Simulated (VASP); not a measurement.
# CdS (P6_3mc) in VASP: single point with PBEsol

Aim: the single point of CdS with PBEsol.

Everything below comes from runs of VASP 6.6.1. Logs are shortened: lines on timing, memory, paths and dates and some standing lists are left out, and cuts for length are marked.

## Step 1: The cell of the first run

Symmetry: P6_3mc, No. 186, hexagonal system. Conventional cell: a = 4.150 Å, b = 4.150 Å, c = 6.737 Å, α = 90.00°, β = 90.00°, γ = 120.00°. Cd (site symmetry 3m) has 4 S at 2.53 to 2.54 Å within 3.3 Å. S (site symmetry 3m) has 4 Cd at 2.53 to 2.54 Å within 3.3 Å.

## Step 2: Single point, PBEsol

Input file INCAR:

```
SYSTEM = CdS
  PREC = Accurate
  ENCUT = 500
  EDIFF = 1E-6
  ISMEAR = 0
  SIGMA = 0.01
  LREAL = .False.
  LASPH = .True.
  NELM = 120
  ALGO = Normal
  ISIF = 2
  LWAVE = .False.
  LCHARG = .True.
  GGA = PS
  LELF = .True.
  LVHAR = .True.
  NBANDS = 46
  GGA_COMPAT = .False.
```

Input file KPOINTS:

```
Automatic mesh
0
Gamma
  2 4 2
  0 0 0
```

Input file POSCAR:

```
CdS
1.0
    8.2999996313      0.0000002129      0.0000000000
   -2.0749998157      3.5940051064      0.0000000000
    0.0000000000      0.0000000000      6.7370000000
Cd S
4 4
Direct
    0.1666666667      0.6666666667      0.0000000000
    0.3333333333      0.3333333333      0.5000000000
    0.6666666667      0.6666666667      0.0000000000
    0.8333333333      0.3333333333      0.5000000000
    0.1666666667      0.6666666667      0.3750000000
    0.3333333333      0.3333333333      0.8750000000
    0.6666666667      0.6666666667      0.3750000000
    0.8333333333      0.3333333333      0.8750000000
```

Potentials or basis: VASP PAW PBE potentials, release 64 (Cd, S).

Run with:

```console
> cat potpaw_PBE.64/Cd/POTCAR potpaw_PBE.64/S/POTCAR > POTCAR
> mpirun -np 1 vasp_std > vasp.out
```

OUTCAR:

```text
SYSTEM = CdS
   PREC = Accurate
   ENCUT = 500
   EDIFF = 1E-6
   ISMEAR = 0
   LREAL = .False.
   LASPH = .True.
   NELM = 120
   ISIF = 2
   GGA = PS

 ion  position               nearest neighbor table
   1  0.167  0.667  0.000-   5 2.53   6 2.54   6 2.54   8 2.54
   2  0.333  0.333  0.500-   6 2.53   5 2.54   5 2.54   7 2.54
   3  0.667  0.667  0.000-   7 2.53   8 2.54   8 2.54   6 2.54
   4  0.833  0.333  0.500-   8 2.53   7 2.54   7 2.54   5 2.54
   5  0.167  0.667  0.375-   1 2.53   2 2.54   2 2.54   4 2.54
   6  0.333  0.333  0.875-   2 2.53   1 2.54   1 2.54   3 2.54
   7  0.667  0.667  0.375-   3 2.53   4 2.54   4 2.54   2 2.54
   8  0.833  0.333  0.875-   4 2.53   3 2.54   3 2.54   1 2.54

  Warning from LATTYP: Monoclinic adjustment (A1->A3, A2->A1, A3->A2)!
  LATTYP: Found a simple orthorhombic cell.
 ALAT       =     4.1499996313
 B/A-ratio  =     1.6233736382
 C/A-ratio  =     1.7320509101

  Lattice vectors:

 A1 = (  -2.0749998157,   3.5940051064,   0.0000000000)
 A2 = (   0.0000000000,   0.0000000000,   6.7370000000)
 A3 = (   6.2249998156,   3.5940053193,   0.0000000000)

Analysis of symmetry for initial positions (statically):
=====================================================================
 Subroutine PRICEL returns following result:

  LATTYP: Found a hexagonal cell.
 ALAT       =     4.1499998157
 C/A-ratio  =     1.6233735661

  Lattice vectors:

 A1 = (   4.1499998157,   0.0000001065,   0.0000000000)
 A2 = (  -2.0749998157,   3.5940051064,   0.0000000000)
 A3 = (   0.0000000000,   0.0000000000,   6.7370000000)

   2 primitive cells build up your supercell.

 Routine SETGRP: Setting up the symmetry group for a
 simple orthorhombic supercell.

 Subroutine GETGRP returns: Found  4 space group operations
 (whereof  2 operations were pure point group operations)
 out of a pool of  8 trial point group operations.

The static configuration has the point symmetry C_1h.
 The point group associated with its full space group is C_2v.

Analysis of symmetry for dynamics (positions and initial velocities):
=====================================================================
 Subroutine PRICEL returns following result:

  LATTYP: Found a hexagonal cell.
 ALAT       =     4.1499998157
 C/A-ratio  =     1.6233735661

  Lattice vectors:

 A1 = (   4.1499998157,   0.0000001065,   0.0000000000)
 A2 = (  -2.0749998157,   3.5940051064,   0.0000000000)
 A3 = (   0.0000000000,   0.0000000000,   6.7370000000)

   2 primitive cells build up your supercell.

 Routine SETGRP: Setting up the symmetry group for a
 simple orthorhombic supercell.

 Subroutine GETGRP returns: Found  4 space group operations
 (whereof  2 operations were pure point group operations)
 out of a pool of  8 trial point group operations.

The dynamic configuration has the point symmetry C_1h.
 The point group associated with its full space group is C_2v.

 Subroutine INISYM returns: Found  4 space group operations
 (whereof  2 operations are pure point group operations),
 and found     2 'primitive' translations

----------------------------------------------------------------------------------------

                                     Primitive cell

  volume of cell :     100.4832

  direct lattice vectors                    reciprocal lattice vectors
     4.149999816  0.000000106  0.000000000     0.240963863  0.139120551  0.000000000
    -2.074999816  3.594005106  0.000000000    -0.000000007  0.278241114  0.000000000
     0.000000000  0.000000000  6.737000000     0.000000000  0.000000000  0.148434021

  length of vectors
     4.149999816  4.149999631  6.737000000     0.278241102  0.278241114  0.148434021

  position of ions in fractional coordinates (direct lattice)
     0.333333333  0.666666667  0.000000000
     0.666666667  0.333333333  0.500000000
     0.333333333  0.666666667  0.375000000
     0.666666667  0.333333333  0.875000000

  ion indices of the primitive-cell ions
   primitive index   ion index
                 1           1
                 2           2
                 3           5
                 4           6

----------------------------------------------------------------------------------------

 KPOINTS: Automatic mesh

Automatic generation of k-mesh.
 Grid dimensions read from file:
 generate k-points for:    2    4    2

 Generating k-lattice:

  Cartesian coordinates                     Fractional coordinates (reciprocal lattice)
     0.060240966  0.034780138  0.000000000     0.500000000  0.000000000  0.000000000
    -0.000000002  0.069560279  0.000000000     0.000000000  0.250000000  0.000000000
     0.000000000  0.000000000  0.074217011     0.000000000  0.000000000  0.500000000

  Length of vectors
     0.069560275  0.069560279  0.074217011

  Shift w.r.t. Gamma in fractional coordinates (k-lattice)
     0.000000000  0.000000000  0.000000000

 Subroutine IBZKPT returns following result:
 ===========================================

 Found     10 irreducible k-points:

 Following reciprocal coordinates:
            Coordinates               Weight
  0.000000  0.000000  0.000000      1.000000
  0.500000 -0.000000  0.000000      1.000000
 -0.000000  0.250000  0.000000      4.000000
 -0.000000  0.500000  0.000000      1.000000
  0.500000  0.500000  0.000000      1.000000
  0.000000  0.000000  0.500000      1.000000
  0.500000 -0.000000  0.500000      1.000000
 -0.000000  0.250000  0.500000      4.000000
 -0.000000  0.500000  0.500000      1.000000
  0.500000  0.500000  0.500000      1.000000
   k-points           NKPTS =     10   k-points in BZ     NKDIM =     10   number of bands    NBANDS=     46
   number of dos      NEDOS =    301   number of ions     NIONS =      8
   total plane-waves  NPLWV =  96000
   dimension x,y,z NGX =    64 NGY =   30 NGZ =   50
   dimension x,y,z NGXF=   128 NGYF=   60 NGZF=  100
   ions per type =               4   4
   NGX,Y,Z   is equivalent  to a cutoff of  12.82, 12.02, 12.34 a.u.
   NGXF,Y,Z  is equivalent  to a cutoff of  25.64, 24.04, 24.68 a.u.
 SYSTEM =  CdS
   PREC   = accura    normal or accurate (medium, high low for compatibility)
   ISTART =      0    job   : 0-new  1-cont  2-samecut
   ICHARG =      2    charge: 1-file 2-atom 10-const
   ISPIN  =      1    spin polarized calculation?
   LNONCOLLINEAR =      F non collinear calculations
   LSORBIT =      F    spin-orbit coupling
   LASPH  =      T    aspherical Exc in radial PAW
   ENCUT  =  500.0 eV  36.75 Ry    6.06 a.u.  15.13  7.57 12.28*2*pi/ulx,y,z
   NELM   =    120;   NELMIN=  2; NELMDL= -5     # of ELM steps
   EDIFF  = 0.1E-05   stopping-criterion for ELM
   LREAL  =      F    real-space projection
   EDIFFG = 0.1E-04   stopping-criterion for IOM
   NSW    =      0    number of steps for IOM
   IBRION =     -1    ionic relax: 0-MD 1-quasi-New 2-CG
   NFREE  =      0    steps in history (QN), initial steepest desc. (CG)
   ISIF   =      2    stress and relaxation
   ISYM   =      2    0-nonsym 1-usesym 2-fastsym
   POTIM  = 0.5000    time-step for ionic-motion
   TEBEG  =    0.0;   TEEND  =   0.0 temperature during run
   PSTRESS=    0.0 pullay stress
   NELECT =      72.0000    total number of electrons
   NUPDOWN=      -1.0000    fix difference up-down
   EMIN   =  10.00;   EMAX   =-10.00  energy-range for DOS
   EFERMI =   0.00;   METHOD = LEGACY
   ISMEAR =     0;   SIGMA  =   0.01  broadening in eV -4-tet -1-fermi 0-gaus
   EFERMI_NEDOS =   21; number of points for ismear=-14 and -15
   IALGO  =     38    algorithm
   IMIX   =      4    mixing-type and parameters
     AMIX     =   0.40;   BMIX     =  1.00
     AMIX_MAG =   1.60;   BMIX_MAG =  1.00
  volume/ion in A,a.u.               =      25.12       169.52
  Fermi-wavevector in a.u.,A,eV,Ry     =   1.162727  2.197236 18.394191  1.351935
  Thomas-Fermi vector in A             =   2.299285
   LORBIT       =      0    0 simple, 1 ext, 2 COOP (PROOUT), +10 PAW based schemes
   GGA     = PS    functional components
   LHFCALC =     F    Hartree Fock is set to
   AEXX    =    0.0000 exact exchange contribution
   IVDW    =     0    specifies the selected vdW correction
   LEPSILON=     F    determine dielectric tensor
   LRPA    =     F    only Hartree local field effects (RPA)
 non-spin polarized calculation
 Gauss-broadening in eV      SIGMA  =   0.01
  energy-cutoff  :      500.00
  volume of cell :      200.97
 maximum number of plane-waves:      5134
 NGX is ok and might be reduce to    64

 number of electron      71.9999976 magnetization

 Free energy of the ion-electron system (eV)
  ---------------------------------------------------
  ext. energy  EPLUGINS =         0.00000000
  ---------------------------------------------------
  free energy    TOTEN  =       -27.18525348 eV

  energy without entropy =      -27.18525348  energy(sigma->0) =      -27.18525348

 E-fermi :   1.2092     XC(G=0):  -9.3062

 val. band max:        1.1163031717   @ k =   0.0000   0.0000   0.0000
 cond. band min:       2.1693467792   @ k =   0.0000   0.0000   0.0000
 fundamental gap:      1.0530436075
 Fermi energy:         1.2092120764

 k-point     1 :       0.0000    0.0000    0.0000
  band No.  band energies     occupation
      1     -11.1937      2.00000
      2     -10.7716      2.00000
      3     -10.7554      2.00000
      4     -10.6344      2.00000
      5      -6.5692      2.00000
      6      -6.5460      2.00000
[... 38 lines left out ...]
     45       7.8150      0.00000
     46       8.0117      0.00000

 k-point     2 :       0.5000   -0.0000    0.0000
  band No.  band energies     occupation
      1     -10.9996      2.00000
      2     -10.9996      2.00000
      3     -10.6791      2.00000
      4     -10.6791      2.00000
      5      -6.5045      2.00000
      6      -6.5045      2.00000
[... 384 lines left out ...]
 k-point    10 :       0.5000    0.5000    0.5000
  band No.  band energies     occupation
      1     -10.6936      2.00000
      2     -10.6936      2.00000
      3     -10.6936      2.00000
      4     -10.6936      2.00000
      5      -6.3996      2.00000
      6      -6.3996      2.00000
[... 38 lines left out ...]
     45       7.7085      0.00000
     46       7.7085      0.00000

------------------------ aborting loop because EDIFF is reached ----------------------------------------

  FORCE on cell =-STRESS in cart. coord.  units (eV):
  Direction    XX          YY          ZZ          XY          YZ          ZX
  --------------------------------------------------------------------------------------
  -------------------------------------------------------------------------------------
  Total       -0.8427972     -0.8436611     -0.4170057      0.0007481      0.0000000      0.0000000
  in kB       -6.7190884     -6.7259756     -3.3245222      0.0059645      0.0000000      0.0000000
  external PRESSURE =      -5.5898621 kB  Pullay stress =       0.0000000 kB

 VOLUME and BASIS-vectors are now :
 -----------------------------------------------------------------------------
  energy-cutoff  :      500.00
  volume of cell :      200.97
      direct lattice vectors                 reciprocal lattice vectors
     8.299999631  0.000000213  0.000000000     0.120481931  0.069560275  0.000000000
    -2.074999816  3.594005106  0.000000000    -0.000000007  0.278241114  0.000000000
     0.000000000  0.000000000  6.737000000     0.000000000  0.000000000  0.148434021

 POSITION                                       TOTAL-FORCE (eV/Angst)
 -----------------------------------------------------------------------------------
      0.00000      2.39600      0.00000         0.000012      0.000007     -0.052573
      2.07500      1.19800      3.36850        -0.000012     -0.000007     -0.052573
      4.15000      2.39600      0.00000         0.000012      0.000007     -0.052573
      6.22500      1.19800      3.36850        -0.000012     -0.000007     -0.052573
      0.00000      2.39600      2.52637         0.000014      0.000008      0.052573
      2.07500      1.19800      5.89487        -0.000014     -0.000008      0.052573
      4.15000      2.39600      2.52637         0.000014      0.000008      0.052573
      6.22500      1.19800      5.89487        -0.000014     -0.000008      0.052573
 -----------------------------------------------------------------------------------
    total drift:                               -0.000000     -0.000001     -0.001269

  FREE ENERGIE OF THE ION-ELECTRON SYSTEM (eV)
  ---------------------------------------------------
  free  energy   TOTEN  =       -27.1852534821 eV

  energy  without entropy=      -27.1852534821  energy(sigma->0) =      -27.18525348
```

Wall time 2.3 min (1 thread of Intel Xeon Platinum 8259CL at 2.50GHz (Skylake/Cascade Lake), shared host); peak memory 0.31 GiB.

What came out:

| Property | Result |
| --- | --- |
| Free energy | -27.1853 eV |
| Pressure | -0.6 GPa |
| Largest force | 0.053 eV/Å |
| Band gap on the k mesh | 1.05 eV |

Forces on the atoms (eV/Å):
```
Cd   0.000  0.000 -0.053
Cd   0.000  0.000 -0.053
Cd   0.000  0.000 -0.053
Cd   0.000  0.000 -0.053
S    0.000  0.000  0.053
S    0.000  0.000  0.053
S    0.000  0.000  0.053
S    0.000  0.000  0.053
```

Stress tensor (GPa, compression positive):
```
-0.67  0.00  0.00
 0.00 -0.67  0.00
 0.00  0.00 -0.33
```

Caveat: the k points lie up to 0.47 Å⁻¹ apart; the PAW data sets were made with another functional, which shifts forces and pressure a little.
